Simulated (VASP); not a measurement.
# MgO2 (R-3m) in VASP: notebook, part 2 of 2

VASP 6.6.1. Earlier steps stand in the parts before.

### Step 4. Single point, r2SCAN (strain +0.050 along x and y, +0.025 along z)

File POSCAR:

```
MgO2
1.0
    1.6849990668      0.9728346648      3.5813283468
   -1.6849990668      0.9728346648      3.5813283468
    0.0000000000     -1.9456693296      3.5813283468
Mg O
1 2
Direct
    0.0000000000      0.0000000000      0.0000000000
    0.4287860000      0.4287860000      0.4287860000
    0.5712140000      0.5712140000      0.5712140000
```

File INCAR.step1:

```
PREC = Accurate
ENCUT = 920
ISMEAR = 0
SIGMA = 0.05
LREAL = False
LASPH = True
NELM = 120
NBANDS = 18
GGA = PE
ALGO = Normal
EDIFF = 1E-5
LWAVE = True
LCHARG = False
GGA_COMPAT = False
```

File INCAR.step2:

```
PREC = Accurate
ENCUT = 920
EDIFF = 1E-6
ISMEAR = 0
SIGMA = 0.05
LREAL = False
LASPH = True
NELM = 120
ALGO = Normal
ISIF = 2
LWAVE = False
LCHARG = False
METAGGA = R2SCAN
LMIXTAU = True
NBANDS = 18
ISTART = 1
GGA_COMPAT = False
```

File KPOINTS:

```
regular mesh
0
Gamma
  12 12 12
```

Potentials or basis: VASP PAW PBE potentials, release 64 (Mg_sv, O).

On the command line:

```bash
$ cat potpaw_PBE.64/Mg_sv/POTCAR potpaw_PBE.64/O/POTCAR > POTCAR
$ cp INCAR.step1 INCAR
$ mpirun -np 1 vasp_std > vasp.out
$ cp INCAR.step2 INCAR
$ mpirun -np 1 vasp_std > vasp.out
```

OUTCAR:

```text
PREC = Accurate
   ENCUT = 920
   EDIFF = 1E-6
   ISMEAR = 0
   LREAL = False
   LASPH = True
   NELM = 120
   ISIF = 2
   METAGGA = R2SCAN
   ISTART = 1

 ion  position               nearest neighbor table
   1  0.000  0.000  0.000-
   2  0.429  0.429  0.429-   3 1.53
   3  0.571  0.571  0.571-   2 1.53

  LATTYP: Found a trigonal (rhomboedric) cell.
 ALAT       =     4.0757259314
 COS(alpha) =     0.6581627548

  Lattice vectors:

 A1 = (   1.6849990668,   0.9728346648,   3.5813283468)
 A2 = (  -1.6849990668,   0.9728346648,   3.5813283468)
 A3 = (   0.0000000000,  -1.9456693296,   3.5813283468)

Analysis of symmetry for initial positions (statically):
=====================================================================
 Subroutine PRICEL returns:
 Original cell was already a primitive cell.

 Routine SETGRP: Setting up the symmetry group for a
 trigonal (rhombohedral) supercell.

[... 164 lines left out ...]
  free energy    TOTEN  =       -21.29380126 eV

  energy without entropy =      -21.29380126  energy(sigma->0) =      -21.29380126

 E-fermi :   1.6678     XC(G=0): -10.3714

 val. band max:        1.2205932613   @ k =   0.5000   0.5000   0.5000
 cond. band min:       3.7685124565   @ k =   0.5000   0.5000   0.5000
 fundamental gap:      2.5479191952
 Fermi energy:         1.6678279938

 k-point     1 :       0.0000    0.0000    0.0000
  band No.  band energies     occupation
      1     -75.4500      2.00000
      2     -40.5819      2.00000
      3     -40.5445      2.00000
      4     -40.5445      2.00000
      5     -20.2595      2.00000
      6     -14.1057      2.00000
[... 481 lines left out ...]
      5     -19.8562      2.00000
      6     -14.3914      2.00000
[... 10 lines left out ...]
     17      16.1602      0.00000
     18      18.2656      0.00000

 [... further k-points ...]

------------------------ aborting loop because EDIFF is reached ----------------------------------------

  FORCE on cell =-STRESS in cart. coord.  units (eV):
  Direction    XX          YY          ZZ          XY          YZ          ZX
  --------------------------------------------------------------------------------------
  -------------------------------------------------------------------------------------
  Total       -3.3708548     -3.3708548     -3.4615870      0.0000000      0.0000000      0.0000000
  in kB     -153.3262597   -153.3262597   -157.4532922      0.0000000      0.0000000      0.0000000
  external PRESSURE =    -154.7019372 kB  Pullay stress =       0.0000000 kB

 VOLUME and BASIS-vectors are now :
 -----------------------------------------------------------------------------
  energy-cutoff  :      920.00
  volume of cell :       35.22
      direct lattice vectors                 reciprocal lattice vectors
     1.684999067  0.972834665  3.581328347     0.296736069  0.171320650  0.093075334
    -1.684999067  0.972834665  3.581328347    -0.296736069  0.171320650  0.093075334
     0.000000000 -1.945669330  3.581328347     0.000000000 -0.342641299  0.093075334

 POSITION                                       TOTAL-FORCE (eV/Angst)
 -----------------------------------------------------------------------------------
      0.00000      0.00000      0.00000         0.000000     -0.000000     -0.000000
      0.00000      0.00000      4.60687         0.000000      0.000000      0.165655
      0.00000      0.00000      6.13711         0.000000      0.000000     -0.165655
 -----------------------------------------------------------------------------------
    total drift:                                0.000000     -0.000000      0.000000

  FREE ENERGIE OF THE ION-ELECTRON SYSTEM (eV)
  ---------------------------------------------------
  free  energy   TOTEN  =       -21.2938012629 eV

  energy  without entropy=      -21.2938012629  energy(sigma->0) =      -21.29380126
```

Run time: 9 min. Hardware: 1 thread of Intel Xeon 6975P-C (Granite Rapids), shared host; peak memory 0.42 GiB.

What came out:

- Free energy: -21.2938 eV
- Pressure: -15.5 GPa
- Largest force: 0.166 eV/Å
- Band gap on the k mesh: 2.55 eV

Forces in eV/Å, atoms in the order of the input:
```
Mg   0.000  0.000  0.000
O    0.000  0.000  0.166
O    0.000  0.000 -0.166
```

Stress tensor (GPa, compression positive):
```
-15.33   0.00   0.00
  0.00 -15.33   0.00
  0.00   0.00 -15.75
```

Caveat: the cell differs from its parent crystal (strain +0.050 along x and y, +0.025 along z); the cell stands under tension; the PAW data sets were made with another functional, which shifts forces and pressure a little. A k mesh can miss the band edges.

### Step 5. Single point, r2SCAN (strain +0.025 along x and y, +0.025 along z)

File POSCAR:

```
MgO2
1.0
    1.6448800414      0.9496719347      3.5813283468
   -1.6448800414      0.9496719347      3.5813283468
    0.0000000000     -1.8993438694      3.5813283468
Mg O
1 2
Direct
    0.0000000000      0.0000000000      0.0000000000
    0.4287860000      0.4287860000      0.4287860000
    0.5712140000      0.5712140000      0.5712140000
```

File INCAR.step1:

```
PREC     = Accurate       # precision mode
ENCUT    = 920            # plane-wave cutoff, eV
ISMEAR   = 0              # smearing method
SIGMA    = 0.05           # smearing width, eV
LREAL    = F              # projectors in reciprocal space
LASPH    = T              # aspherical terms in the spheres
NELM     = 120            # most SCF steps
NBANDS   = 18             # bands
GGA      = PE             # functional
ALGO     = Normal         # electronic algorithm
EDIFF    = 1E-5           # SCF threshold, eV
LWAVE    = T              # write WAVECAR
LCHARG   = F              # write CHGCAR
GGA_COMPAT= F
```

File INCAR.step2:

```
PREC     = Accurate       # precision mode
ENCUT    = 920            # plane-wave cutoff, eV
EDIFF    = 1E-6           # SCF threshold, eV
ISMEAR   = 0              # smearing method
SIGMA    = 0.05           # smearing width, eV
LREAL    = F              # projectors in reciprocal space
LASPH    = T              # aspherical terms in the spheres
NELM     = 120            # most SCF steps
ALGO     = Normal         # electronic algorithm
ISIF     = 2              # what is computed and relaxed
LWAVE    = F              # write WAVECAR
LCHARG   = F              # write CHGCAR
METAGGA  = R2SCAN         # meta-GGA
LMIXTAU  = T            
NBANDS   = 18             # bands
ISTART   = 1            
GGA_COMPAT= F
```

KPOINTS is that of step 4.

Potentials or basis: VASP PAW PBE potentials, release 64 (Mg_sv, O).

On the command line:

```bash
$ cat potpaw_PBE.64/Mg_sv/POTCAR potpaw_PBE.64/O/POTCAR > POTCAR
$ cp INCAR.step1 INCAR
$ mpirun -np 1 vasp_std > vasp.out
$ cp INCAR.step2 INCAR
$ mpirun -np 1 vasp_std > vasp.out
```

OUTCAR:

```text
PREC = Accurate
   ENCUT = 920
   EDIFF = 1E-6
   ISMEAR = 0
   LREAL = F
   LASPH = T
   NELM = 120
   ISIF = 2
   METAGGA = R2SCAN
   ISTART = 1

 ion  position               nearest neighbor table
   1  0.000  0.000  0.000-
   2  0.429  0.429  0.429-   3 1.53
   3  0.571  0.571  0.571-   2 1.53

  LATTYP: Found a trigonal (rhomboedric) cell.
 ALAT       =     4.0538154696
 COS(alpha) =     0.6707160928

  Lattice vectors:

 A1 = (   1.6448800414,   0.9496719347,   3.5813283468)
 A2 = (  -1.6448800414,   0.9496719347,   3.5813283468)
 A3 = (   0.0000000000,  -1.8993438694,   3.5813283468)

Analysis of symmetry for initial positions (statically):
=====================================================================
 Subroutine PRICEL returns:
 Original cell was already a primitive cell.

 Routine SETGRP: Setting up the symmetry group for a
 trigonal (rhombohedral) supercell.

 Subroutine GETGRP returns: Found 12 space group operations
 (whereof 12 operations were pure point group operations)
 out of a pool of 12 trial point group operations.
[... 162 lines left out ...]

  energy without entropy =      -21.42905829  energy(sigma->0) =      -21.42905829

 E-fermi :   1.8696     XC(G=0): -10.6292

 val. band max:        1.4593085387   @ k =   0.5000   0.5000   0.5000
 cond. band min:       3.9576240572   @ k =   0.5000   0.5000   0.5000
 fundamental gap:      2.4983155184
 Fermi energy:         1.8696063383

 k-point     1 :       0.0000    0.0000    0.0000
  band No.  band energies     occupation
      1     -74.9401      2.00000
      2     -40.0671      2.00000
      3     -40.0398      2.00000
      4     -40.0398      2.00000
      5     -20.1358      2.00000
      6     -13.9582      2.00000
[... 481 lines left out ...]
      5     -19.6667      2.00000
      6     -14.2443      2.00000
[... 10 lines left out ...]
     17      16.6408      0.00000
     18      19.2006      0.00000

 [... further k-points ...]

------------------------ aborting loop because EDIFF is reached ----------------------------------------

  FORCE on cell =-STRESS in cart. coord.  units (eV):
  Direction    XX          YY          ZZ          XY          YZ          ZX
  --------------------------------------------------------------------------------------
  -------------------------------------------------------------------------------------
  Total       -2.2533502     -2.2533502     -3.4167038      0.0000000      0.0000000      0.0000000
  in kB     -107.5563502   -107.5563502   -163.0852518      0.0000000      0.0000000      0.0000000
  external PRESSURE =    -126.0659840 kB  Pullay stress =       0.0000000 kB

 VOLUME and BASIS-vectors are now :
 -----------------------------------------------------------------------------
  energy-cutoff  :      920.00
  volume of cell :       33.57
      direct lattice vectors                 reciprocal lattice vectors
     1.644880041  0.949671935  3.581328347     0.303973534  0.175499202  0.093075334
    -1.644880041  0.949671935  3.581328347    -0.303973534  0.175499202  0.093075334
     0.000000000 -1.899343869  3.581328347     0.000000000 -0.350998404  0.093075334

 POSITION                                       TOTAL-FORCE (eV/Angst)
 -----------------------------------------------------------------------------------
      0.00000      0.00000      0.00000        -0.000000     -0.000000      0.000000
      0.00000      0.00000      4.60687         0.000000      0.000000      0.373798
      0.00000      0.00000      6.13711         0.000000     -0.000000     -0.373798
 -----------------------------------------------------------------------------------
    total drift:                                0.000000     -0.000000      0.000000

  FREE ENERGIE OF THE ION-ELECTRON SYSTEM (eV)
  ---------------------------------------------------
  free  energy   TOTEN  =       -21.4290582908 eV

  energy  without entropy=      -21.4290582908  energy(sigma->0) =      -21.42905829
```

OUTCAR.step1:

```text
PREC = Accurate
   ENCUT = 920
   ISMEAR = 0
   LREAL = F
[... 730 lines left out ...]
      0.00000      0.00000      0.00000         0.000000     -0.000000     -0.000000
      0.00000      0.00000      4.60687         0.000000     -0.000000      0.283280
      0.00000      0.00000      6.13711         0.000000      0.000000     -0.283280
 -----------------------------------------------------------------------------------
    total drift:                                0.000000     -0.000000      0.000000

  FREE ENERGIE OF THE ION-ELECTRON SYSTEM (eV)
  ---------------------------------------------------
  free  energy   TOTEN  =       -16.2843603619 eV

  energy  without entropy=      -16.2843603619  energy(sigma->0) =      -16.28436036
```

OSZICAR.step1:

```text
N       E                     dE             d eps       ncg     rms          rms(c)
DAV:   1     0.235889185455E+03    0.23589E+03   -0.18844E+04  6804   0.203E+03
DAV:   2    -0.677717308631E+01   -0.24267E+03   -0.23598E+03  8290   0.460E+02
DAV:   3    -0.174578760587E+02   -0.10681E+02   -0.10625E+02  9000   0.938E+01
DAV:   4    -0.176569319210E+02   -0.19906E+00   -0.19890E+00  8300   0.122E+01
DAV:   5    -0.176617099398E+02   -0.47780E-02   -0.47779E-02  8064   0.144E+00    0.960E+00
DAV:   6    -0.163888102855E+02    0.12729E+01   -0.29130E+00  7292   0.110E+01    0.421E+00
DAV:   7    -0.162890905791E+02    0.99720E-01   -0.22490E-01  8622   0.367E+00    0.191E+00
DAV:   8    -0.162828748932E+02    0.62157E-02   -0.55928E-02  6978   0.217E+00    0.239E-01
DAV:   9    -0.162841743696E+02   -0.12995E-02   -0.89975E-03  8812   0.632E-01    0.121E-01
DAV:  10    -0.162842524973E+02   -0.78128E-04   -0.82253E-04  7192   0.225E-01    0.401E-02
DAV:  11    -0.162843578909E+02   -0.10539E-03   -0.12994E-04  7056   0.863E-02    0.712E-03
DAV:  12    -0.162843603619E+02   -0.24710E-05   -0.30785E-06  7300   0.142E-02
   1 F= -.16284360E+02 E0= -.16284360E+02  d E =-.203192E-36
```

Wall time 8.5 min (1 thread of Intel Xeon 6975P-C (Granite Rapids), shared host); peak memory 0.42 GiB.

What came out:

```yaml
Free_energy: -21.4291 eV
Pressure: -12.6 GPa
Largest_force: 0.374 eV/Å
Band_gap_on_the_k_mesh: 2.50 eV
```

Forces in eV/Å, atoms in the order of the input:
```
Mg   0.000  0.000  0.000
O    0.000  0.000  0.374
O    0.000  0.000 -0.374
```

Caveat: the cell differs from its parent crystal (strain +0.025 along x and y, +0.025 along z); the stress differs along the axes, from -16 to -11 GPa; the PAW data sets were made with another functional, which shifts forces and pressure a little. A k mesh can miss the band edges.

### Step 6. Single point, r2SCAN (strain +0.000 along x and y, -0.025 along z)

File POSCAR:

```
MgO2
1.0
    1.6047610160      0.9265092046      3.4066294030
   -1.6047610160      0.9265092046      3.4066294030
    0.0000000000     -1.8530184092      3.4066294030
Mg O
1 2
Direct
    0.0000000000      0.0000000000      0.0000000000
    0.4287860000      0.4287860000      0.4287860000
    0.5712140000      0.5712140000      0.5712140000
```

File INCAR.step1:

```
SYSTEM = MgO2
ALGO = Normal ; EDIFF = 1E-5
ENCUT = 920 ; GGA = PE
GGA_COMPAT = .False. ; ISMEAR = 0
LASPH = .True. ; LCHARG = .False.
LREAL = .False. ; LWAVE = .True.
NBANDS = 18 ; NELM = 120
PREC = Accurate ; SIGMA = 0.05
```

File INCAR.step2:

```
SYSTEM = MgO2
ALGO = Normal ; EDIFF = 1E-6
ENCUT = 920 ; GGA_COMPAT = .False.
ISIF = 2 ; ISMEAR = 0
ISTART = 1 ; LASPH = .True.
LCHARG = .False. ; LMIXTAU = .True.
LREAL = .False. ; LWAVE = .False.
METAGGA = R2SCAN ; NBANDS = 18
NELM = 120 ; PREC = Accurate
SIGMA = 0.05
```

File KPOINTS:

```
k-points
0
Gamma
  12 12 12
  0 0 0
```

Potentials or basis: VASP PAW PBE potentials, release 64 (Mg_sv, O).

On the command line:

```bash
$ cat potpaw_PBE.64/Mg_sv/POTCAR potpaw_PBE.64/O/POTCAR > POTCAR
$ cp INCAR.step1 INCAR
$ mpirun -np 1 vasp_std > vasp.out
$ cp INCAR.step2 INCAR
$ mpirun -np 1 vasp_std > vasp.out
```

OUTCAR:

```text
SYSTEM = MgO2
   EDIFF = 1E-6
   ENCUT = 920
   ISIF = 2
   ISMEAR = 0
   ISTART = 1
   LASPH = .True.
   LREAL = .False.
   METAGGA = R2SCAN
   NELM = 120
   PREC = Accurate

 ion  position               nearest neighbor table
   1  0.000  0.000  0.000-   3 2.09   3 2.09   2 2.09   2 2.09   3 2.09   2 2.09
   2  0.429  0.429  0.429-   3 1.46   1 2.09   1 2.09   1 2.09
   3  0.571  0.571  0.571-   2 1.46   1 2.09   1 2.09   1 2.09

  LATTYP: Found a trigonal (rhomboedric) cell.
 ALAT       =     3.8779893133
 COS(alpha) =     0.6575181892

  Lattice vectors:
[... 695 lines left out ...]

  FORCE on cell =-STRESS in cart. coord.  units (eV):
  Direction    XX          YY          ZZ          XY          YZ          ZX
  --------------------------------------------------------------------------------------
  -------------------------------------------------------------------------------------
  Total       -0.7940914     -0.7940914      1.7474546      0.0000000      0.0000000      0.0000000
  in kB      -41.8643954    -41.8643954     92.1255824      0.0000000      0.0000000      0.0000000
  external PRESSURE =       2.7989305 kB  Pullay stress =       0.0000000 kB

 VOLUME and BASIS-vectors are now :
 -----------------------------------------------------------------------------
  energy-cutoff  :      920.00
  volume of cell :       30.39
      direct lattice vectors                 reciprocal lattice vectors
     1.604761016  0.926509205  3.406629403     0.311572873  0.179886682  0.097848428
    -1.604761016  0.926509205  3.406629403    -0.311572873  0.179886682  0.097848428
     0.000000000 -1.853018409  3.406629403     0.000000000 -0.359773364  0.097848428

 POSITION                                       TOTAL-FORCE (eV/Angst)
 -----------------------------------------------------------------------------------
      0.00000      0.00000      0.00000         0.000000      0.000000      0.000000
      0.00000      0.00000      4.38214         0.000000      0.000000     -0.765725
      0.00000      0.00000      5.83774         0.000000     -0.000000      0.765725
 -----------------------------------------------------------------------------------
    total drift:                                0.000000     -0.000000      0.000000

  FREE ENERGIE OF THE ION-ELECTRON SYSTEM (eV)
  ---------------------------------------------------
  free  energy   TOTEN  =       -21.5499049513 eV

  energy  without entropy=      -21.5499049513  energy(sigma->0) =      -21.54990495
```

Run time: 12 min. Hardware: 1 thread of AMD EPYC 9R45 (Zen 5), shared host; peak memory 0.37 GiB.

What came out:

```
Free energy            : -21.5499 eV
Pressure               : 0.3 GPa
Largest force          : 0.766 eV/Å
Band gap on the k mesh : 3.48 eV
```

Forces in eV/Å, atoms in the order of the input:
```
Mg   0.000  0.000  0.000
O    0.000  0.000 -0.766
O    0.000  0.000  0.766
```

Levels at points of the mesh, in eV from the valence-band top:
```csv
k point,band 8,band 9,band 10,band 11,band 12,band 13,band 14,band 15
"(0.00, 0.00, 0.00)",-3.78,-3.78,-0.90,-0.90,5.13,6.01,13.58,15.57
"(0.50, 0.00, 0.00)",-6.46,-4.11,-1.35,-1.06,5.35,9.27,11.07,13.73
"(0.50, 0.50, 0.00)",-5.77,-4.83,-2.13,-0.12,4.70,8.35,11.70,13.83
"(0.50, 0.50, 0.50)",-4.35,-4.35,0.00,0.00,3.48,5.39,10.78,14.98
```

Caveat: the cell differs from its parent crystal (strain +0.000 along x and y, -0.025 along z); the stress differs along the axes, from -4 to 9 GPa; the PAW data sets were made with another functional, which shifts forces and pressure a little.

### Step 7. Overview

```csv
cell,gap on the mesh (eV),pressure (GPa),largest force (eV/Å)
"a = 3.779 Å, angles 48.9°, 3 atoms",4.03,13.4,1.39
"a = 3.933 Å, angles 46.9°, 3 atoms",2.85,0.9,0.38
"a = 4.076 Å, angles 48.8°, 3 atoms",2.55,-15.5,0.17
"a = 4.054 Å, angles 47.9°, 3 atoms",2.50,-12.6,0.37
"a = 3.878 Å, angles 48.9°, 3 atoms",3.48,0.3,0.77
```

Alike in all rows: task single point; level r2SCAN; potentials or basis VASP PAW PBE potentials, release 64 (Mg_sv, O); no spin polarisation; k mesh 12 × 12 × 12; cutoff (eV) 920; smearing gaussian 0.05 eV.

Caveats: the PAW data sets were made with another functional, which shifts forces and pressure a little; the stress differs along the axes, from 5 to 29 GPa (at least some runs); the stress differs along the axes, from -4 to 3 GPa (at least some runs); the cell stands under tension (at least some runs); the stress differs along the axes, from -16 to -11 GPa (at least some runs); the stress differs along the axes, from -4 to 9 GPa (at least some runs).

Absolute energies hang on the potentials; compare differences alone.
